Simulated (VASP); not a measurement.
# SiC (P6_3mc) in VASP: further runs

Runs on SiC. Level: LDA. Tasks: single point, relaxation of cell and atoms.

All numbers are computed with VASP 6.6.1; they aren't measurements. Logs are shortened: lines on timing, memory, paths and dates and some standing lists are left out, and cuts for length are marked.

## 1. The cell of the first run

It takes space group P6_3mc (No. 186, hexagonal). Conventional cell: a = 3.080 Å, b = 3.080 Å, c = 5.050 Å, α = 90.00°, β = 90.00°, γ = 120.00°. Within 2.5 Å of Si (site symmetry 3m) lie 4 C at 1.88 to 1.90 Å. Within 2.5 Å of C (site symmetry 3m) lie 4 Si at 1.88 to 1.90 Å.

## 2. Single point, LDA

INCAR reads:

```
SYSTEM = SiC
PREC = Accurate ; ENCUT = 600
EDIFF = 1E-6 ; ISMEAR = 0
SIGMA = 0.1 ; LREAL = .False.
LASPH = .True. ; NELM = 120
ALGO = Normal ; ISIF = 2
LWAVE = .False. ; LCHARG = .False.
NBANDS = 16 ; GGA_COMPAT = .False.
```

KPOINTS reads:

```
Automatic mesh
0
Gamma
  6 6 4
  0 0 0
```

POSCAR reads:

```
SiC
1.0
    3.0800000000      0.0000000000      0.0000000000
   -1.5400000000      2.6673582000      0.0000000000
    0.0000000000      0.0000000000      5.0500000000
Si C
2 2
Direct
    0.3333333000      0.6666667000      0.0000000000
    0.6666667000      0.3333333000      0.5000000000
    0.3333333000      0.6666667000      0.3770000000
    0.6666667000      0.3333333000      0.8770000000
```

Potentials or basis: VASP PAW LDA potentials, release 64 (Si, C).

Started as:

```console
cat potpaw_LDA.64/Si/POTCAR potpaw_LDA.64/C/POTCAR > POTCAR
mpirun -np 1 vasp_std > vasp.out
```

OUTCAR:

```text
SYSTEM = SiC
   PREC = Accurate
   ENCUT = 600
   EDIFF = 1E-6
   ISMEAR = 0
   LREAL = .False.
   LASPH = .True.
   NELM = 120
   ISIF = 2

 ion  position               nearest neighbor table
   1  0.333  0.667  0.000-   4 1.88   4 1.88   4 1.88   3 1.90   2 3.09   2 3.09   2 3.09   2 3.09
                             2 3.09   2 3.09
   2  0.667  0.333  0.500-   3 1.88   3 1.88   3 1.88   4 1.90   1 3.09   1 3.09   1 3.09   1 3.09
                             1 3.09   1 3.09
   3  0.333  0.667  0.377-   2 1.88   2 1.88   2 1.88   1 1.90
   4  0.667  0.333  0.877-   1 1.88   1 1.88   1 1.88   2 1.90

  LATTYP: Found a hexagonal cell.
 ALAT       =     3.0800000000
 C/A-ratio  =     1.6396103896

  Lattice vectors:

 A1 = (   3.0800000000,   0.0000000000,   0.0000000000)
 A2 = (  -1.5400000000,   2.6673582000,   0.0000000000)
 A3 = (   0.0000000000,   0.0000000000,   5.0500000000)

Analysis of symmetry for initial positions (statically):
=====================================================================
 Subroutine PRICEL returns:
 Original cell was already a primitive cell.

 Routine SETGRP: Setting up the symmetry group for a
 hexagonal supercell.

 Subroutine GETGRP returns: Found 12 space group operations
 (whereof  6 operations were pure point group operations)
 out of a pool of 24 trial point group operations.

The static configuration has the point symmetry C_3v.
 The point group associated with its full space group is C_6v.

Analysis of symmetry for dynamics (positions and initial velocities):
=====================================================================
 Subroutine PRICEL returns:
 Original cell was already a primitive cell.

 Routine SETGRP: Setting up the symmetry group for a
 hexagonal supercell.

 Subroutine GETGRP returns: Found 12 space group operations
 (whereof  6 operations were pure point group operations)
 out of a pool of 24 trial point group operations.

The dynamic configuration has the point symmetry C_3v.
 The point group associated with its full space group is C_6v.

 Subroutine INISYM returns: Found 12 space group operations
 (whereof  6 operations are pure point group operations),
 and found     1 'primitive' translations

----------------------------------------------------------------------------------------

                                     Primitive cell

  volume of cell :      41.4881

  direct lattice vectors                    reciprocal lattice vectors
     3.080000000  0.000000000  0.000000000     0.324675325  0.187451389  0.000000000
    -1.540000000  2.667358200  0.000000000     0.000000000  0.374902778  0.000000000
[... 90 lines left out ...]
   NFREE  =      0    steps in history (QN), initial steepest desc. (CG)
   ISIF   =      2    stress and relaxation
   ISYM   =      2    0-nonsym 1-usesym 2-fastsym
   POTIM  = 0.5000    time-step for ionic-motion
   TEBEG  =    0.0;   TEEND  =   0.0 temperature during run
   PSTRESS=    0.0 pullay stress
   NELECT =      16.0000    total number of electrons
   NUPDOWN=      -1.0000    fix difference up-down
   EMIN   =  10.00;   EMAX   =-10.00  energy-range for DOS
   EFERMI =   0.00;   METHOD = LEGACY
   ISMEAR =     0;   SIGMA  =   0.10  broadening in eV -4-tet -1-fermi 0-gaus
   EFERMI_NEDOS =   21; number of points for ismear=-14 and -15
   IALGO  =     38    algorithm
   IMIX   =      4    mixing-type and parameters
     AMIX     =   0.40;   BMIX     =  1.00
     AMIX_MAG =   1.60;   BMIX_MAG =  1.00
  volume/ion in A,a.u.               =      10.37        69.99
  Fermi-wavevector in a.u.,A,eV,Ry     =   1.191627  2.251849 19.319933  1.419975
  Thomas-Fermi vector in A             =   2.327684
   LORBIT       =      0    0 simple, 1 ext, 2 COOP (PROOUT), +10 PAW based schemes
   GGA     = CA    functional components
   LHFCALC =     F    Hartree Fock is set to
   AEXX    =    0.0000 exact exchange contribution
   IVDW    =     0    specifies the selected vdW correction
   LEPSILON=     F    determine dielectric tensor
   LRPA    =     F    only Hartree local field effects (RPA)
 non-spin polarized calculation
 Gauss-broadening in eV      SIGMA  =   0.10
  energy-cutoff  :      600.00
  volume of cell :       41.49
 maximum number of plane-waves:      1404
 NGX is ok and might be reduce to    28

 number of electron      16.0000001 magnetization

 Free energy of the ion-electron system (eV)
  ---------------------------------------------------
  ext. energy  EPLUGINS =         0.00000000
  ---------------------------------------------------
  free energy    TOTEN  =       -33.25731251 eV

  energy without entropy =      -33.25731251  energy(sigma->0) =      -33.25731251

 E-fermi :   8.6261     XC(G=0): -11.5374

 val. band max:        8.1642297383   @ k =   0.0000   0.0000   0.0000
 cond. band min:      10.3606129789   @ k =   0.3333   0.3333   0.0000
 fundamental gap:      2.1963832406
 Fermi energy:         8.6260533224

 k-point     1 :       0.0000    0.0000    0.0000
  band No.  band energies     occupation
      1      -7.2770      2.00000
      2      -3.6710      2.00000
      3      -0.4995      2.00000
      4       6.8491      2.00000
      5       6.8491      2.00000
      6       8.1053      2.00000
[... 376 lines left out ...]
      3       0.4238      2.00000
      4       0.4238      2.00000
      5       2.5131      2.00000
      6       2.5131      2.00000
[... 8 lines left out ...]
     15      19.6761      0.00000
     16      19.6761      0.00000

------------------------ aborting loop because EDIFF is reached ----------------------------------------

  FORCE on cell =-STRESS in cart. coord.  units (eV):
  Direction    XX          YY          ZZ          XY          YZ          ZX
  --------------------------------------------------------------------------------------
  -------------------------------------------------------------------------------------
  Total       -1.1953121     -1.1953121     -1.2291821      0.0000000      0.0000000     -0.0000000
  in kB      -46.1602835    -46.1602819    -47.4682678      0.0000000      0.0000000     -0.0000000
  external PRESSURE =     -46.5962777 kB  Pullay stress =       0.0000000 kB

 VOLUME and BASIS-vectors are now :
 -----------------------------------------------------------------------------
  energy-cutoff  :      600.00
  volume of cell :       41.49
      direct lattice vectors                 reciprocal lattice vectors
     3.080000000  0.000000000  0.000000000     0.324675325  0.187451389  0.000000000
    -1.540000000  2.667358200  0.000000000     0.000000000  0.374902778  0.000000000
     0.000000000  0.000000000  5.050000000     0.000000000  0.000000000  0.198019802

 POSITION                                       TOTAL-FORCE (eV/Angst)
 -----------------------------------------------------------------------------------
     -0.00000      1.77824      0.00000         0.000000      0.000000      0.084975
      1.54000      0.88912      2.52500        -0.000000     -0.000000      0.084975
     -0.00000      1.77824      1.90385         0.000000     -0.000000     -0.084975
      1.54000      0.88912      4.42885        -0.000000      0.000000     -0.084975
 -----------------------------------------------------------------------------------
    total drift:                               -0.000043      0.000025     -0.000087

  FREE ENERGIE OF THE ION-ELECTRON SYSTEM (eV)
  ---------------------------------------------------
  free  energy   TOTEN  =       -33.2573125104 eV

  energy  without entropy=      -33.2573125104  energy(sigma->0) =      -33.25731251
```

stdout:

```text
POSCAR found type information on POSCAR SiC
 POSCAR found :  2 types and       4 ions
 scaLAPACK will be used
 LDA part: xc-table for (Slater(with rela. corr.)+CA(PZ))
 , standard interpolation
 POSCAR, INCAR and KPOINTS ok, starting setup
 FFT: planning ... GRIDC
 FFT: planning ... GRID_SOFT
 FFT: planning ... GRID
 WAVECAR not read
 entering main loop
```

Wall time 10 s (1 thread of Intel Xeon (Emerald Rapids), shared host); peak memory 0.15 GiB.

Results:

```
Free energy            : -33.2573 eV
Pressure               : -4.7 GPa
Largest force          : 0.085 eV/Å
Band gap on the k mesh : 2.20 eV (least direct gap 3.87 eV)
```

Forces in eV/Å, atoms in the order of the input:
```
Si   0.000  0.000  0.085
Si   0.000  0.000  0.085
C    0.000  0.000 -0.085
C    0.000  0.000 -0.085
```

Caveat: the cell stands under tension. A k mesh can miss the band edges.

## 3. Relaxation of cell and atoms, LDA

INCAR reads:

```
SYSTEM = SiC
PREC = Accurate ; ENCUT = 600
EDIFF = 1E-7 ; ISMEAR = 0
SIGMA = 0.02 ; LREAL = .FALSE.
LASPH = .TRUE. ; NELM = 120
ALGO = Normal ; ISIF = 3
LWAVE = .FALSE. ; LCHARG = .FALSE.
IBRION = 2 ; NSW = 100
EDIFFG = -0.002 ; GGA_COMPAT = .FALSE.
NELMIN = 4
```

KPOINTS reads:

```
regular mesh
0
G
  12 12 6
  0 0 0
```

POSCAR is that of step 2.

Potentials or basis: VASP PAW LDA potentials, release 64 (Si, C).

Started as:

```console
cat potpaw_LDA.64/Si/POTCAR potpaw_LDA.64/C/POTCAR > POTCAR
mpirun -np 1 vasp_std > vasp.out
```

OUTCAR:

```text
SYSTEM = SiC
   PREC = Accurate
   ENCUT = 600
   EDIFF = 1E-7
   ISMEAR = 0
   LREAL = .FALSE.
   LASPH = .TRUE.
   NELM = 120
   ISIF = 3
   IBRION = 2
   NSW = 100
   EDIFFG = -0.002
   NELMIN = 4

 ion  position               nearest neighbor table
   1  0.333  0.667  0.000-   4 1.88   4 1.88   4 1.88   3 1.90   2 3.09   2 3.09   2 3.09   2 3.09
                             2 3.09   2 3.09
   2  0.667  0.333  0.500-   3 1.88   3 1.88   3 1.88   4 1.90   1 3.09   1 3.09   1 3.09   1 3.09
                             1 3.09   1 3.09
   3  0.333  0.667  0.377-   2 1.88   2 1.88   2 1.88   1 1.90
   4  0.667  0.333  0.877-   1 1.88   1 1.88   1 1.88   2 1.90

  LATTYP: Found a hexagonal cell.
 ALAT       =     3.0800000000
 C/A-ratio  =     1.6396103896

  Lattice vectors:

 A1 = (   3.0800000000,   0.0000000000,   0.0000000000)
[... 465 lines left out ...]
 fundamental gap:      2.1184727275
 Fermi energy:         8.5500583695

 k-point     1 :       0.0000    0.0000    0.0000
  band No.  band energies     occupation
      1      -7.2030      2.00000
      2      -3.5180      2.00000
      3      -0.4004      2.00000
      4       7.0969      2.00000
      5       7.0969      2.00000
      6       8.3061      2.00000
      7       8.4211      2.00000
      8       8.4211      2.00000
      9      13.3387      0.00000
     10      14.8317      0.00000
     11      15.0836      0.00000
     12      15.0836      0.00000
[... 331 lines left out ...]
 k-point    24 :       0.3333    0.0000    0.1667
  band No.  band energies     occupation
      1      -5.1851      2.00000
      2      -2.5354      2.00000
      3       1.0525      2.00000
      4       2.6887      2.00000
      5       3.6452      2.00000
      6       5.5372      2.00000
      7       6.7944      2.00000
      8       7.3099      2.00000
      9      11.7602      0.00000
     10      12.8672      0.00000
     11      15.2722      0.00000
     12      16.2510      0.00000

 [... further k-points ...]
[... 5 lines left out ...]
  --------------------------------------------------------------------------------------
  -------------------------------------------------------------------------------------
  Total        0.0008400      0.0008400     -0.0013580      0.0000000      0.0000000      0.0000000
  in kB        0.0331305      0.0331305     -0.0535650      0.0000000      0.0000000      0.0000000
  external PRESSURE =       0.0042320 kB  Pullay stress =       0.0000000 kB
[... 19 lines left out ...]
  FREE ENERGIE OF THE ION-ELECTRON SYSTEM (eV)
  ---------------------------------------------------
  free  energy   TOTEN  =       -33.2813603752 eV

  energy  without entropy=      -33.2813603752  energy(sigma->0) =      -33.28136038

 reached required accuracy - stopping structural energy minimisation
```

CONTCAR:

```text
SiC
   1.00000000000000
     3.0573652357547783   -0.0000000000000000    0.0000000000000000
    -1.5286826178773891    2.6477559201174330    0.0000000000000000
     0.0000000000000000    0.0000000000000000    5.0178722260440267
  Si              C
     2     2
Direct
     0.3333332999999996    0.6666667000000004    0.0005981176680996
     0.6666667000000004    0.3333332999999996    0.5005981176680998
     0.3333332999999996    0.6666667000000004    0.3764018823319029
     0.6666667000000004    0.3333332999999996    0.8764018823319026

  0.00000000E+00  0.00000000E+00  0.00000000E+00
  0.00000000E+00  0.00000000E+00  0.00000000E+00
  0.00000000E+00  0.00000000E+00  0.00000000E+00
  0.00000000E+00  0.00000000E+00  0.00000000E+00
```

It took 3.8 min on 1 thread of Intel Xeon 8481C, shared host; peak memory 0.18 GiB.

Results:

```
Free energy                           : -33.2814 eV
Relaxed volume                        : 10.16 Å³/atom
Relaxed cell                          : a = 3.057 Å, b = 3.057 Å, c = 5.018 Å, α = 90.00°, β = 90.00°, γ = 120.00°
Space group after relaxing (to 0.1 Å) : P6_3mc (No. 186)
Energy gained by relaxing             : 3.3 meV/atom
Ionic steps                           : 8
Pressure after relaxing               : 0.0 GPa
Band gap on the k mesh                : 2.12 eV (least direct gap 3.91 eV)
```

The path:
```tsv
step	energy change (eV)	largest force (eV/Å)	pressure (GPa)	volume (Å³)
1	0.0000	0.0924	-4.64	41.49
2	0.0021	0.0617	5.43	39.71
3	-0.0133	0.0229	0.02	40.62
4	-0.0133	0.0214	0.11	40.60
5	-0.0134	0.0059	0.07	40.61
6	-0.0134	0.0035	0.07	40.61
7	-0.0134	0.0036	-0.06	40.63
8	-0.0134	0.0003	0.00	40.62
```

Final structure:
```cif
data_structure
_symmetry_space_group_name_H-M 'P 1'
_symmetry_Int_Tables_number 1
_cell_length_a 3.0574
_cell_length_b 3.0574
_cell_length_c 5.0179
_cell_angle_alpha 90.000
_cell_angle_beta 90.000
_cell_angle_gamma 120.000
_cell_volume 40.62
loop_
_atom_site_label
_atom_site_type_symbol
_atom_site_fract_x
_atom_site_fract_y
_atom_site_fract_z
_atom_site_occupancy
Si1 Si 0.33333 0.66667 0.00060 1
Si2 Si 0.66667 0.33333 0.50060 1
C1 C 0.33333 0.66667 0.37640 1
C2 C 0.66667 0.33333 0.87640 1
```

A k mesh can miss the band edges.
